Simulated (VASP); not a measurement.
# Cu27O in VASP: a series of runs, part 3 of 3

VASP 6.6.1. The steps go on from the part before.

### Step 5. Single point, PBE+D3(BJ)

INCAR

```
SYSTEM = Cu27O
PREC = Accurate
ENCUT = 520
EDIFF = 1E-6
ISMEAR = 1
SIGMA = 0.1
LREAL = Auto
LASPH = .TRUE.
NELM = 60
ALGO = Normal
ISIF = 2
LWAVE = .FALSE.
LCHARG = .TRUE.
GGA = PE
IVDW = 12
LELF = .TRUE.
LVHAR = .TRUE.
NBANDS = 172
LUSENCCL = .FALSE.
```

KPOINTS

```
Automatic mesh
0
G
  6 6 1
  0 0 0
```

POSCAR

```
Cu27O
1.0
    7.6579660000      0.0000000000      0.0000000000
    3.8289830000      6.6319930000      0.0000000000
    0.0000000000      0.0000000000     20.6684690000
Cu O
27 1
Direct
    0.1111110000      0.1111110000      0.1209570000
    0.4444440000      0.1111110000      0.1209570000
    0.7777780000      0.1111110000      0.1209570000
    0.1111110000      0.4444440000      0.1209570000
    0.4444440000      0.4444440000      0.1209570000
    0.7777780000      0.4444440000      0.1209570000
    0.1111110000      0.7777780000      0.1209570000
    0.4444440000      0.7777780000      0.1209570000
    0.7777780000      0.7777780000      0.1209570000
   -0.1111110000      0.2222220000      0.2217980000
    0.2222220000      0.2222220000      0.2217980000
    0.5555560000      0.2222220000      0.2217980000
   -0.1111110000      0.5555560000      0.2217980000
    0.2222220000      0.5555560000      0.2217980000
    0.5555560000      0.5555560000      0.2217980000
   -0.1111110000      0.8888890000      0.2217980000
    0.2222220000      0.8888890000      0.2217980000
    0.5555560000      0.8888890000      0.2217980000
   -0.0062810900     -0.0058401200      0.3233339500
    0.3449854500     -0.0059410100      0.3233103500
    0.6663765600      0.0000326400      0.3194002300
   -0.0060941700      0.3452471800      0.3233869500
    0.3352616700      0.3354826400      0.3202337800
    0.6620971300      0.3355533900      0.3201603100
   -0.0000929900      0.6666113800      0.3194525300
    0.3352840200      0.6623336600      0.3202400500
    0.6664775400      0.6666014200      0.3194028100
    0.1108694700      0.1111550900      0.3751743900
```

Potentials or basis: VASP PAW PBE potentials, release 64 (Cu, O).

On the command line:

```console
cat potpaw_PBE.64/Cu/POTCAR potpaw_PBE.64/O/POTCAR > POTCAR
mpirun -np 1 vasp_std > vasp.out
```

OUTCAR:

```text
SYSTEM = Cu27O
   PREC = Accurate
   ENCUT = 520
   EDIFF = 1E-6
   ISMEAR = 1
   LREAL = Auto
   LASPH = .TRUE.
   NELM = 60
   ISIF = 2
   GGA = PE
   IVDW = 12
 IVDW          = 12

 ion  position               nearest neighbor table
   1  0.111  0.111  0.121-  17 2.55  11 2.55  10 2.55   4 2.55   8 2.55   6 2.55   7 2.55   2 2.55
                             3 2.55
   2  0.444  0.111  0.121-  18 2.55  11 2.55   4 2.55   5 2.55   8 2.55   1 2.55  12 2.55   9 2.55
                             3 2.55
   3  0.778  0.111  0.121-  16 2.55  12 2.55  10 2.55   6 2.55   9 2.55   7 2.55   1 2.55   5 2.55
                             2 2.55
   4  0.111  0.444  0.121-  11 2.55  13 2.55   1 2.55   2 2.55   5 2.55   6 2.55  14 2.55   9 2.55
                             7 2.55
   5  0.444  0.444  0.121-  12 2.55  14 2.55   2 2.55   4 2.55   7 2.55   3 2.55  15 2.55   8 2.55
                             6 2.55
   6  0.778  0.444  0.121-  10 2.55  15 2.55   3 2.55   1 2.55   4 2.55  13 2.55   9 2.55   8 2.55
                             5 2.55
   7  0.111  0.778  0.121-  14 2.55  16 2.55  17 2.55   3 2.55   1 2.55   8 2.55   9 2.55   5 2.55
                             4 2.55
   8  0.444  0.778  0.121-  15 2.55  17 2.55   1 2.55   2 2.55   7 2.55  18 2.55   5 2.55   6 2.55
                             9 2.55
   9  0.778  0.778  0.121-  13 2.55  18 2.55  16 2.55   3 2.55   7 2.55   4 2.55   2 2.55   6 2.55
[... 22 lines left out ...]
                            22 2.69  19 2.69
  21  0.666  0.000  0.319-  20 2.49  19 2.49  18 2.50  12 2.50  16 2.50  23 2.55  27 2.55  24 2.55
                            25 2.55
  22  0.994  0.345  0.323-  28 1.89  25 2.49  27 2.49  13 2.52  23 2.58  24 2.58  10 2.59  11 2.59
                            20 2.69  19 2.69
  23  0.335  0.335  0.320-  26 2.50  24 2.50  14 2.50  12 2.50  11 2.53  25 2.55  21 2.55  22 2.58
                            20 2.58
  24  0.662  0.336  0.320-  12 2.50  15 2.50  26 2.50  23 2.50  10 2.53  27 2.55  21 2.55  19 2.58
                            22 2.58
  25  1.000  0.667  0.319-  22 2.49  19 2.49  13 2.50  16 2.50  14 2.50  26 2.55  23 2.55  27 2.55
                            21 2.55
  26  0.335  0.662  0.320-  24 2.50  23 2.50  14 2.50  15 2.50  17 2.53  25 2.55  27 2.55  20 2.58
                            19 2.58
  27  0.666  0.667  0.319-  22 2.49  20 2.49  15 2.50  18 2.50  13 2.50  24 2.55  26 2.55  21 2.55
                            25 2.55
  28  0.111  0.111  0.375-  22 1.89  19 1.89  20 1.89

  LATTYP: Found a hexagonal cell.
 ALAT       =     7.6579659157
 C/A-ratio  =     2.6989502470

  Lattice vectors:

 A1 = (  -3.8289830000,  -6.6319930000,   0.0000000000)
 A2 = (   7.6579660000,   0.0000000000,   0.0000000000)
 A3 = (   0.0000000000,   0.0000000000,  20.6684690000)

Analysis of symmetry for initial positions (statically):
=====================================================================
 Subroutine PRICEL returns:
 Original cell was already a primitive cell.

 Routine SETGRP: Setting up the symmetry group for a
 hexagonal supercell.

 Subroutine GETGRP returns: Found  1 space group operations
 (whereof  1 operations were pure point group operations)
 out of a pool of 24 trial point group operations.

The static configuration has the point symmetry C_1 .

Analysis of symmetry for dynamics (positions and initial velocities):
=====================================================================
 Subroutine PRICEL returns:
 Original cell was already a primitive cell.

 Routine SETGRP: Setting up the symmetry group for a
 hexagonal supercell.

 Subroutine GETGRP returns: Found  1 space group operations
[... 134 lines left out ...]
   total plane-waves  NPLWV = 576000
   dimension x,y,z NGX =    60 NGY =   60 NGZ =  160
   dimension x,y,z NGXF=   120 NGYF=  120 NGZF=  320
   ions per type =              27   1
   NGX,Y,Z   is equivalent  to a cutoff of  13.03, 13.03, 12.87 a.u.
   NGXF,Y,Z  is equivalent  to a cutoff of  26.05, 26.05, 25.74 a.u.
 SYSTEM =  Cu27O
   PREC   = accura    normal or accurate (medium, high low for compatibility)
   ISTART =      0    job   : 0-new  1-cont  2-samecut
   ICHARG =      2    charge: 1-file 2-atom 10-const
   ISPIN  =      1    spin polarized calculation?
   LNONCOLLINEAR =      F non collinear calculations
   LSORBIT =      F    spin-orbit coupling
   LASPH  =      T    aspherical Exc in radial PAW
   ENCUT  =  520.0 eV  38.22 Ry    6.18 a.u.  14.24 14.24 38.43*2*pi/ulx,y,z
   NELM   =     60;   NELMIN=  2; NELMDL= -5     # of ELM steps
   EDIFF  = 0.1E-05   stopping-criterion for ELM
   LREAL  =      T    real-space projection
   EDIFFG = 0.1E-04   stopping-criterion for IOM
   NSW    =      0    number of steps for IOM
   IBRION =     -1    ionic relax: 0-MD 1-quasi-New 2-CG
   NFREE  =      0    steps in history (QN), initial steepest desc. (CG)
   ISIF   =      2    stress and relaxation
   ISYM   =      2    0-nonsym 1-usesym 2-fastsym
   POTIM  = 0.5000    time-step for ionic-motion
   TEBEG  =    0.0;   TEEND  =   0.0 temperature during run
   PSTRESS=    0.0 pullay stress
   NELECT =     303.0000    total number of electrons
   NUPDOWN=      -1.0000    fix difference up-down
   EMIN   =  10.00;   EMAX   =-10.00  energy-range for DOS
   EFERMI =   0.00;   METHOD = LEGACY
   ISMEAR =     1;   SIGMA  =   0.10  broadening in eV -4-tet -1-fermi 0-gaus
   EFERMI_NEDOS =   21; number of points for ismear=-14 and -15
   IALGO  =     38    algorithm
   IMIX   =      4    mixing-type and parameters
     AMIX     =   0.40;   BMIX     =  1.00
     AMIX_MAG =   1.60;   BMIX_MAG =  1.00
  volume/ion in A,a.u.               =      37.49       252.99
  Fermi-wavevector in a.u.,A,eV,Ry     =   1.081933  2.044557 15.926700  1.170579
  Thomas-Fermi vector in A             =   2.217962
   LORBIT       =      0    0 simple, 1 ext, 2 COOP (PROOUT), +10 PAW based schemes
   GGA     = PE    functional components
   LHFCALC =     F    Hartree Fock is set to
   AEXX    =    0.0000 exact exchange contribution
   IVDW    =    12    specifies the selected vdW correction
   LEPSILON=     F    determine dielectric tensor
   LRPA    =     F    only Hartree local field effects (RPA)
 non-spin polarized calculation
 Methfessel and Paxton  Order N= 1 SIGMA  =   0.10
  energy-cutoff  :      520.00
  volume of cell :     1049.70
 maximum number of plane-waves:     28320
 NGX is ok and might be reduce to    60

 number of electron     302.9999965 magnetization

 Free energy of the ion-electron system (eV)
  ---------------------------------------------------
  ext. energy  EPLUGINS =         0.00000000
  ---------------------------------------------------
  free energy    TOTEN  =       -98.92009023 eV

  energy without entropy =      -98.90902898  energy(sigma->0) =      -98.91640315

 E-fermi :  -1.0227     XC(G=0):  -4.7765

 val. band max:       -1.0495406255   @ k =   0.5000   0.5000   0.0000
 cond. band min:      -0.9968744955   @ k =   0.0000   0.5000   0.0000
 fundamental gap:      0.0526661301
 Fermi energy:        -1.0226827765

 k-point     1 :       0.0000    0.0000    0.0000
  band No.  band energies     occupation
      1     -19.2523      2.00000
      2      -9.6895      2.00000
      3      -7.6712      2.00000
      4      -6.9297      2.00000
      5      -6.9296      2.00000
      6      -6.8066      2.00000
[... 3309 lines left out ...]
    162       0.9921      0.00000
    163       1.1798      0.00000
 [bands above 163 left out]

------------------------ aborting loop because EDIFF is reached ----------------------------------------

 Edisp (eV)  -10.53689

 E8    (eV) :    -4.7253

  FORCE on cell =-STRESS in cart. coord.  units (eV):
  Direction    XX          YY          ZZ          XY          YZ          ZX
  --------------------------------------------------------------------------------------
  -------------------------------------------------------------------------------------
  Total     -12.38151   -12.36801    -2.52927     0.01394    -0.00781     0.02527
  in kB     -18.89811   -18.87751    -3.86048     0.02127    -0.01192     0.03856
  external pressure =      -13.88 kB  Pullay stress =        0.00 kB

 VOLUME and BASIS-vectors are now :
 -----------------------------------------------------------------------------
  energy-cutoff  :      520.00
  volume of cell :     1049.70
      direct lattice vectors                 reciprocal lattice vectors
     7.657966000  0.000000000  0.000000000     0.130582977 -0.075392118  0.000000000
     3.828983000  6.631993000  0.000000000     0.000000000  0.150784236  0.000000000
     0.000000000  0.000000000 20.668469000     0.000000000  0.000000000  0.048382877

 POSITION                                       TOTAL-FORCE (eV/Angst)
 -----------------------------------------------------------------------------------
      1.27633      0.73689      2.50000         0.000080      0.000038      0.109683
      3.82898      0.73689      2.50000        -0.008692     -0.005226      0.134280
      6.38164      0.73689      2.50000         0.008693     -0.005299      0.134345
      2.55265      2.94755      2.50000        -0.008873     -0.005042      0.134603
      5.10531      2.94755      2.50000         0.000006      0.000019      0.129170
      7.65797      2.94755      2.50000         0.008962     -0.004797      0.134499
[... 20 lines left out ...]
      7.65627      4.42090      6.60157         0.042060      0.025485      0.004088
      1.27465      0.73718      7.75428        -0.000242     -0.006280      0.165550
 -----------------------------------------------------------------------------------
    total drift:                                0.000004      0.000279     -0.014117

  FREE ENERGIE OF THE ION-ELECTRON SYSTEM (eV)
  ---------------------------------------------------
  free  energy   TOTEN  =      -109.4569803043 eV

  energy  without entropy=     -109.4459190543  energy(sigma->0) =     -109.45329322
```

It took 27 min on 1 × NVIDIA H100 80GB with 1 thread of AMD EPYC 7R13 (Zen 3), shared host; peak memory 3.2 GiB.

Results:

| Property | Result |
| --- | --- |
| Free energy | -109.4570 eV |
| Largest force | 0.247 eV/Å |
| Band gap on the k mesh | zero (an odd number of electrons rules out a gap without spin polarisation) |
| Dispersion energy per atom | -0.376 eV |

Forces on the atoms (eV/Å):
```
Cu   0.000  0.000  0.110
Cu  -0.009 -0.005  0.134
Cu   0.009 -0.005  0.134
Cu  -0.009 -0.005  0.135
Cu   0.000  0.000  0.129
Cu   0.009 -0.005  0.134
Cu   0.000  0.010  0.135
Cu   0.000  0.010  0.134
Cu   0.000  0.000  0.169
Cu   0.014 -0.007 -0.094
Cu  -0.015 -0.007 -0.093
Cu  -0.003 -0.047 -0.195
Cu   0.000 -0.197 -0.143
Cu  -0.042  0.024 -0.191
Cu   0.039  0.025 -0.195
Cu   0.169  0.097 -0.143
Cu  -0.002  0.015 -0.093
Cu  -0.173  0.098 -0.146
Cu  -0.034 -0.024 -0.023
Cu   0.037 -0.022 -0.020
Cu   0.005 -0.047  0.004
Cu  -0.002  0.047 -0.030
Cu   0.005  0.001 -0.009
Cu   0.000 -0.001 -0.002
Cu  -0.041  0.026 -0.001
Cu   0.001  0.000 -0.010
Cu   0.042  0.025  0.004
O    0.000 -0.006  0.166
```

Levels at points of the mesh, in eV from the Fermi level:
```tsv
k point	band 148	band 149	band 150	band 151	band 152	band 153	band 154	band 155
(0.00, 0.00, 0.00)	-1.30	-1.27	-1.27	-1.26	-0.54	-0.54	0.07	0.45
(0.50, 0.00, 0.00)	-0.36	-0.25	-0.06	-0.03	0.03	0.13	0.31	0.94
(0.50, 0.50, 0.00)	-0.36	-0.25	-0.06	-0.03	0.03	0.13	0.31	0.94
(0.00, 0.50, 0.00)	-0.36	-0.25	-0.06	-0.03	0.03	0.13	0.31	0.94
```

Caveat: there is no dipole correction, which matters where the two faces differ. With open d or f shells a metallic result of PBE can be an artefact of self-interaction; +U or a hybrid may open a gap.

### Step 6. The runs side by side

```csv
cell,k mesh,gap on the mesh (eV),largest force (eV/Å)
"as given, atomic positions A",4 × 4 × 1,none,0.23
"as given, atomic positions B",4 × 4 × 1,none,0.26
"as given, atomic positions B",6 × 6 × 1,none,0.25
```

Alike in all rows: task single point; level PBE+D3(BJ); potentials or basis VASP PAW PBE potentials, release 64 (Cu, O); no spin polarisation; cutoff (eV) 520; smearing methfessel-paxton 0.1 eV.

Caveats: there is no dipole correction, which matters where the two faces differ.

Total energies depend on the potentials used, so only differences within one code and one set of settings carry meaning.

The gap in the log of VASP goes by the Fermi energy; the results here count the filled bands.